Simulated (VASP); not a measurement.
# CO2 in VASP: single point with r2SCAN+D3(BJ)

Aim: the single point of CO2 with r2SCAN+D3(BJ).

Everything below comes from runs of VASP 6.6.1. Logs are shortened: lines on timing, memory, paths and dates and some standing lists are left out, and cuts for length are marked.

## 1. The cell of the first run

The cell holds a disordered packing, 36 atoms: a = 8.589 Å, b = 8.589 Å, c = 8.589 Å, α = 90.00°, β = 90.00°, γ = 90.00°.

## 2. Single point, r2SCAN+D3(BJ)

POSCAR reads:

```
CO2
1.0
    8.5889170000      0.0000000000      0.0000000000
    0.0000000000      8.5889170000      0.0000000000
    0.0000000000      0.0000000000      8.5889170000
C O
12 24
Direct
    0.6402553430      0.8762920867      0.2526395353
    0.3226134331      0.3022965526      0.5694315127
    0.0317152908      0.7709586668      0.9172285633
    0.3348268472      0.0624409341      0.9797742835
    0.9087059521      0.1594729580      0.3092822995
    0.3943686963      0.5264109550      0.1954844831
    0.6677442569      0.4718755578      0.5040798508
   -0.0150892132      0.4242909787      0.0460011431
    0.0615211441      0.6068401872      0.4676491809
    0.9810550038      0.1753888179      0.7332356338
    0.7266806746      0.9568144622      0.6341661003
    0.4075717579      0.7480570600      0.7422356043
    0.5235700846      0.9395713103      0.2303433599
    0.7412343139      0.8006830198      0.3037402737
    0.2670883884      0.3429652423      0.6870598470
    0.3800828440      0.2540366847      0.4612805084
   -0.0434629884      0.8749298660      0.9612504114
    0.1281651691      0.6862564861      0.8631123109
    0.2551893330      0.0178835120      1.0775980255
    0.4273530644      0.1012584008      0.8908690118
    1.0215956214      0.1213889947      0.3603015374
    0.7704347358      0.1754353896      0.2738179913
    0.5153734749      0.4549467645      0.2049501701
    0.3037053449      0.6253407735      0.1792775504
    0.5771274772      0.4343970258      0.5979566458
    0.7654864985      0.4744369983      0.4098770543
    0.1066257830      0.3503352052      0.0463737163
   -0.1271755217      0.4971639614      0.0220400314
    0.0327631528      0.7391269470      0.4844499021
    0.0795443710      0.4813179589      0.4467501549
    1.0548594194      0.0576556975      0.7129886108
    0.9351120752      0.3066393586      0.7301968339
    0.7287647558      0.8529364063      0.7154452651
    0.6816226074      1.0524260509      0.5521883609
    0.4772895116      0.6767325846      0.8298834416
    0.3607905397      0.8095549183      0.6314416591
```

INCAR.step1 reads:

```
PREC = Accurate ; ENCUT = 1100
ISMEAR = -1 ; SIGMA = 0.02
LREAL = Auto ; LASPH = True
NELM = 120 ; NBANDS = 120
GGA = PE ; ALGO = Normal
EDIFF = 1E-5 ; LWAVE = True
LCHARG = False ; GGA_COMPAT = False
```

INCAR.step2 reads:

```
PREC = Accurate ; ENCUT = 1100
EDIFF = 1E-6 ; ISMEAR = -1
SIGMA = 0.02 ; LREAL = Auto
LASPH = True ; NELM = 120
ALGO = Normal ; ISIF = 2
LWAVE = False ; LCHARG = True
METAGGA = R2SCAN ; LMIXTAU = True
IVDW = 12 ; VDW_S6 = 1.0
VDW_S8 = 0.78981345 ; VDW_A1 = 0.49484001
VDW_A2 = 5.73083694 ; LELF = True
LVHAR = True ; NBANDS = 120
ISTART = 1 ; GGA_COMPAT = False
```

KPOINTS reads:

```
Automatic mesh
0
Gamma
  1 1 1
```

Potentials or basis: VASP PAW PBE potentials, release 64 (C_h, O_h).

The run is started by

```
$ cat potpaw_PBE.64/C_h/POTCAR potpaw_PBE.64/O_h/POTCAR > POTCAR
$ cp INCAR.step1 INCAR
$ mpirun -np 1 vasp_gam > vasp.out
$ cp INCAR.step2 INCAR
$ mpirun -np 1 vasp_gam > vasp.out
```

OUTCAR:

```text
PREC = Accurate
   ENCUT = 1100
   EDIFF = 1E-6
   ISMEAR = -1
   LREAL = Auto
   LASPH = True
   NELM = 120
   ISIF = 2
   METAGGA = R2SCAN
   IVDW = 12
   ISTART = 1
 IVDW          = 12

 ion  position               nearest neighbor table
   1  0.640  0.876  0.253-  13 1.16  14 1.17
   2  0.323  0.302  0.569-  16 1.13  15 1.17
   3  0.032  0.771  0.917-  17 1.17  18 1.20
   4  0.335  0.062  0.980-  19 1.15  20 1.15
   5  0.909  0.159  0.309-  21 1.11  22 1.23
   6  0.394  0.526  0.195-  24 1.16  23 1.21
   7  0.668  0.472  0.504-  25 1.17  26 1.17
   8  0.985  0.424  0.046-  28 1.17  27 1.22
   9  0.062  0.607  0.468-  30 1.10  29 1.17
  10  0.981  0.175  0.733-  32 1.19  31 1.21
  11  0.727  0.957  0.634-  33 1.13  34 1.15
  12  0.408  0.748  0.742-  35 1.14  36 1.16
  13  0.524  0.940  0.230-   1 1.16
  14  0.741  0.801  0.304-   1 1.17
  15  0.267  0.343  0.687-   2 1.17
  16  0.380  0.254  0.461-   2 1.13
  17  0.957  0.875  0.961-   3 1.17
  18  0.128  0.686  0.863-   3 1.20
[... 16 lines left out ...]
  35  0.477  0.677  0.830-  12 1.14
  36  0.361  0.810  0.631-  12 1.16

  LATTYP: Found a simple cubic cell.
 ALAT       =     8.5889170000

  Lattice vectors:

 A1 = (   8.5889170000,   0.0000000000,   0.0000000000)
 A2 = (   0.0000000000,   8.5889170000,   0.0000000000)
 A3 = (   0.0000000000,   0.0000000000,   8.5889170000)

Analysis of symmetry for initial positions (statically):
=====================================================================
 Subroutine PRICEL returns:
 Original cell was already a primitive cell.

 Routine SETGRP: Setting up the symmetry group for a
 simple cubic supercell.

 Subroutine GETGRP returns: Found  1 space group operations
 (whereof  1 operations were pure point group operations)
 out of a pool of 48 trial point group operations.

The static configuration has the point symmetry C_1 .

Analysis of symmetry for dynamics (positions and initial velocities):
=====================================================================
 Subroutine PRICEL returns:
 Original cell was already a primitive cell.

 Routine SETGRP: Setting up the symmetry group for a
 simple cubic supercell.

 Subroutine GETGRP returns: Found  1 space group operations
 (whereof  1 operations were pure point group operations)
 out of a pool of 48 trial point group operations.

The dynamic configuration has the point symmetry C_1 .

 Subroutine INISYM returns: Found  1 space group operations
 (whereof  1 operations are pure point group operations),
 and found     1 'primitive' translations

----------------------------------------------------------------------------------------

                                     Primitive cell

  volume of cell :     633.6001

  direct lattice vectors                    reciprocal lattice vectors
     8.588917000  0.000000000  0.000000000     0.116429114  0.000000000  0.000000000
     0.000000000  8.588917000  0.000000000     0.000000000  0.116429114  0.000000000
     0.000000000  0.000000000  8.588917000     0.000000000  0.000000000  0.116429114

  length of vectors
     8.588917000  8.588917000  8.588917000     0.116429114  0.116429114  0.116429114

  position of ions in fractional coordinates (direct lattice)
     0.640255343  0.876292087  0.252639535
     0.322613433  0.302296553  0.569431513
     0.031715291  0.770958667  0.917228563
     0.334826847  0.062440934  0.979774283
     0.908705952  0.159472958  0.309282299
     0.394368696  0.526410955  0.195484483
[... 28 lines left out ...]
     0.477289512  0.676732585  0.829883442
     0.360790540  0.809554918  0.631441659

  ion indices of the primitive-cell ions
   primitive index   ion index
                 1           1
                 2           2
                 3           3
                 4           4
                 5           5
                 6           6
[... 28 lines left out ...]
                35          35
                36          36

----------------------------------------------------------------------------------------

 KPOINTS: Automatic mesh

Automatic generation of k-mesh.
 Grid dimensions read from file:
 generate k-points for:    1    1    1

 Generating k-lattice:

  Cartesian coordinates                     Fractional coordinates (reciprocal lattice)
     0.116429114  0.000000000  0.000000000     1.000000000  0.000000000  0.000000000
     0.000000000  0.116429114  0.000000000     0.000000000  1.000000000  0.000000000
     0.000000000  0.000000000  0.116429114     0.000000000  0.000000000  1.000000000

  Length of vectors
     0.116429114  0.116429114  0.116429114

  Shift w.r.t. Gamma in fractional coordinates (k-lattice)
     0.000000000  0.000000000  0.000000000

 Subroutine IBZKPT returns following result:
 ===========================================

 Found      1 irreducible k-points:

 Following reciprocal coordinates:
            Coordinates               Weight
  0.000000  0.000000  0.000000      1.000000
   k-points           NKPTS =      1   k-points in BZ     NKDIM =      1   number of bands    NBANDS=    120
   number of dos      NEDOS =    301   number of ions     NIONS =     36
   total plane-waves  NPLWV = 884736
   dimension x,y,z NGX =    96 NGY =   96 NGZ =   96
   dimension x,y,z NGXF=   192 NGYF=  192 NGZF=  192
   ions per type =              12  24
   NGX,Y,Z   is equivalent  to a cutoff of  18.58, 18.58, 18.58 a.u.
   NGXF,Y,Z  is equivalent  to a cutoff of  37.16, 37.16, 37.16 a.u.
 SYSTEM =  unknown system
   PREC   = accura    normal or accurate (medium, high low for compatibility)
   ISTART =      1    job   : 0-new  1-cont  2-samecut
   ICHARG =      0    charge: 1-file 2-atom 10-const
   ISPIN  =      1    spin polarized calculation?
   LNONCOLLINEAR =      F non collinear calculations
   LSORBIT =      F    spin-orbit coupling
   LASPH  =      T    aspherical Exc in radial PAW
   ENCUT  = 1100.0 eV  80.85 Ry    8.99 a.u.  23.23 23.23 23.23*2*pi/ulx,y,z
   NELM   =    120;   NELMIN=  2; NELMDL=  0     # of ELM steps
   EDIFF  = 0.1E-05   stopping-criterion for ELM
   LREAL  =      T    real-space projection
   EDIFFG = 0.1E-04   stopping-criterion for IOM
   NSW    =      0    number of steps for IOM
   IBRION =     -1    ionic relax: 0-MD 1-quasi-New 2-CG
   NFREE  =      0    steps in history (QN), initial steepest desc. (CG)
   ISIF   =      2    stress and relaxation
   ISYM   =      2    0-nonsym 1-usesym 2-fastsym
   POTIM  = 0.5000    time-step for ionic-motion
   TEBEG  =    0.0;   TEEND  =   0.0 temperature during run
   PSTRESS=    0.0 pullay stress
   NELECT =     192.0000    total number of electrons
   NUPDOWN=      -1.0000    fix difference up-down
   EMIN   =  10.00;   EMAX   =-10.00  energy-range for DOS
   EFERMI =   0.00;   METHOD = LEGACY
   ISMEAR =    -1;   SIGMA  =   0.02  broadening in eV -4-tet -1-fermi 0-gaus
   EFERMI_NEDOS =   21; number of points for ismear=-14 and -15
   IALGO  =     38    algorithm
   IMIX   =      4    mixing-type and parameters
     AMIX     =   0.40;   BMIX     =  1.00
     AMIX_MAG =   1.60;   BMIX_MAG =  1.00
  volume/ion in A,a.u.               =      17.60       118.77
  Fermi-wavevector in a.u.,A,eV,Ry     =   1.099605  2.077953 16.451238  1.209132
  Thomas-Fermi vector in A             =   2.236003
   LORBIT       =      0    0 simple, 1 ext, 2 COOP (PROOUT), +10 PAW based schemes
   METAGGA = R2SCAN    functional components
   LHFCALC =     F    Hartree Fock is set to
   AEXX    =    0.0000 exact exchange contribution
   IVDW    =    12    specifies the selected vdW correction
   LEPSILON=     F    determine dielectric tensor
   LRPA    =     F    only Hartree local field effects (RPA)
 non-spin polarized calculation
  energy-cutoff  :     1100.00
  volume of cell :      633.60
 maximum number of plane-waves:     26258
 NGX is ok and might be reduce to    96

 number of electron     191.9999999 magnetization

 Free energy of the ion-electron system (eV)
  ---------------------------------------------------
  ext. energy  EPLUGINS =         0.00000000
  ---------------------------------------------------
  free energy    TOTEN  =      -309.11668735 eV

  energy without entropy =     -309.11668735  energy(sigma->0) =     -309.11668735

 E-fermi :  -3.6879     XC(G=0):  -7.2405

 val. band max:       -4.2297288826   @ k =   0.0000   0.0000   0.0000
 cond. band min:       1.7474441268   @ k =   0.0000   0.0000   0.0000
 fundamental gap:      5.9771730094
 Fermi energy:        -3.6878762826

 k-point     1 :       0.0000    0.0000    0.0000
  band No.  band energies     occupation
      1     -26.8097      2.00000
      2     -26.7037      2.00000
      3     -26.6685      2.00000
      4     -26.1918      2.00000
      5     -26.1613      2.00000
      6     -26.1471      2.00000
[... 100 lines left out ...]
    107       3.9982      0.00000
    108       4.1108      0.00000
 [bands above 108 left out]

------------------------ aborting loop because EDIFF is reached ----------------------------------------

 Edisp (eV)   -1.04186

 E8    (eV) :    -0.1937

  FORCE on cell =-STRESS in cart. coord.  units (eV):
  Direction    XX          YY          ZZ          XY          YZ          ZX
  --------------------------------------------------------------------------------------
  -------------------------------------------------------------------------------------
  Total      -9.35193     0.57060     6.75115     7.70287    -5.11641     2.71071
  in kB     -23.64813     1.44286    17.07155    19.47816   -12.93781     6.85455
  external pressure =       -1.71 kB  Pullay stress =        0.00 kB

 VOLUME and BASIS-vectors are now :
 -----------------------------------------------------------------------------
  energy-cutoff  :     1100.00
  volume of cell :      633.60
      direct lattice vectors                 reciprocal lattice vectors
     8.588917000  0.000000000  0.000000000     0.116429114  0.000000000  0.000000000
     0.000000000  8.588917000  0.000000000     0.000000000  0.116429114  0.000000000
     0.000000000  0.000000000  8.588917000     0.000000000  0.000000000  0.116429114

 POSITION                                       TOTAL-FORCE (eV/Angst)
 -----------------------------------------------------------------------------------
      5.49910      7.52640      2.16990        -0.377250     -0.945778      1.874201
      2.77090      2.59640      4.89080        -1.424571      0.481245      3.424555
      0.27240      6.62170      7.87800         2.433409      0.276984     -1.278430
      2.87580      0.53630      8.41520         0.683579     -0.221718      0.618137
      7.80480      1.36970      2.65640        -9.934307      0.576029     -2.149494
      3.38720      4.52130      1.67900         4.753888     -0.378644     -0.314895
[... 28 lines left out ...]
      4.09940      5.81240      7.12780         0.386530     -0.872764      2.372973
      3.09880      6.95320      5.42340        -0.856141      0.668443      0.024229
 -----------------------------------------------------------------------------------
    total drift:                               -0.005638      0.008536      0.006111

  FREE ENERGIE OF THE ION-ELECTRON SYSTEM (eV)
  ---------------------------------------------------
  free  energy   TOTEN  =      -310.1585495516 eV

  energy  without entropy=     -310.1585495516  energy(sigma->0) =     -310.15854955
```

Wall time 28 min (1 thread of Intel Xeon Platinum 8259CL at 2.50GHz (Skylake/Cascade Lake), shared host); peak memory 1.8 GiB.

Results:

| Item | Value |
| --- | --- |
| Free energy | -310.1585 eV |
| Pressure | -0.2 GPa |
| Largest force | 10.181 eV/Å |
| Band gap on the k mesh | 5.98 eV |
| Dispersion energy per atom | -0.029 eV |

Forces on the atoms (eV/Å):
```
C   -0.377 -0.946  1.874
C   -1.425  0.481  3.425
C    2.433  0.277 -1.278
C    0.684 -0.222  0.618
C   -9.934  0.576 -2.149
C    4.754 -0.379 -0.315
C    0.722 -2.230 -0.232
C    3.407 -1.741 -1.479
C   -1.824  7.808  0.932
C    2.529  0.693 -1.765
C   -2.345  0.606 -1.024
C    0.522  0.093 -2.288
O    0.116  0.444 -0.969
O    0.286  0.503 -0.943
O    0.187  0.112 -0.699
O    0.845 -1.024 -2.804
O   -0.090 -1.380  0.193
O   -2.531  1.120  1.321
O   -1.271 -0.207  0.413
O    0.510  0.419 -1.107
O    4.904 -0.759  1.560
O    5.232  0.134  0.323
O   -4.066  1.163 -0.129
O   -0.861 -0.721  0.295
O    0.342  1.504 -0.013
O   -0.531  1.122  0.547
O   -4.304  2.340  0.662
O    0.818 -0.607  0.909
O    0.440 -0.863  0.109
O    1.506 -6.820 -1.123
O   -2.677  2.816  1.035
O    0.146 -3.362  0.624
O    1.525 -2.633  2.184
O    0.797  1.886 -1.102
O    0.387 -0.873  2.373
O   -0.856  0.668  0.024
```

Levels at points of the mesh, in eV from the valence-band top:
```csv
k point,band 92,band 93,band 94,band 95,band 96,band 97,band 98,band 99,band 100,band 101
"(0.00, 0.00, 0.00)",-0.29,-0.22,-0.20,-0.09,0.00,5.98,6.69,6.99,7.24,7.32
```

Caveat: the k points lie up to 0.73 Å⁻¹ apart; the atoms stand as in a frame of molecular dynamics; the PAW data sets were made with another functional, which shifts forces and pressure a little.
